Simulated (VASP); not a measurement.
Wanted: the native input for a VASP 6.6.1 run.

```
Task                   : single point
Functional             : PBE
Potentials or basis    : VASP PAW PBE potentials, release 64 (Al, C)
Cutoff                 : 600 eV
k mesh                 : 6 × 6 × 4
Occupations            : gaussian, width 0.1 eV
Spin                   : no spin polarisation
Dipole correction      : no
Further INCAR settings : ALGO = Normal; EDIFF = 1e-06; NBANDS = 25
```

The structure of AlC3 lies in POSCAR:

```
AlC3
1.0
    4.3211041722      0.0000000000      0.0000000000
   -2.1605520861      3.7421859855      0.0000000000
    0.0000000000      0.0000000000      5.1634385891
Al C
2 6
Direct
    0.3333333333      0.6666666667      0.2500000000
    0.6666666667      0.3333333333      0.7500000000
    0.0000000000      0.0000000000      0.2500000000
    0.0000000000      0.0000000000      0.7500000000
    0.3333333333      0.6666666667      0.6272982787
    0.6666666667      0.3333333333      0.1272982787
    0.3333333333      0.6666666667      0.8727017213
    0.6666666667      0.3333333333      0.3727017213
```

The input as run:

INCAR

```
SYSTEM = AlC3
PREC = Accurate ; ENCUT = 600
EDIFF = 1E-6 ; ISMEAR = 0
SIGMA = 0.1 ; LREAL = .False.
LASPH = .True. ; NELM = 120
ALGO = Normal ; ISIF = 2
LWAVE = .False. ; LCHARG = .True.
GGA = PE ; LELF = .True.
LVHAR = .True. ; NBANDS = 25
GGA_COMPAT = .False.
```

KPOINTS

```
regular mesh
0
Gamma
  6 6 4
  0 0 0
```

Potentials or basis: VASP PAW PBE potentials, release 64 (Al, C).

The run is started by

```bash
$ cat potpaw_PBE.64/Al/POTCAR potpaw_PBE.64/C/POTCAR > POTCAR
$ mpirun -np 1 vasp_std > vasp.out
```

Results of the run:

```json
{
  "Pressure": "0.2 GPa",
  "Largest force": "0.100 eV/Å",
  "Band gap on the k mesh": "zero (bands 15 and 16 overlap by 2.02 eV)"
}
```

Wall time 52 s on 1 thread of Intel Xeon 8481C (shared host), peak memory 0.23 GiB.
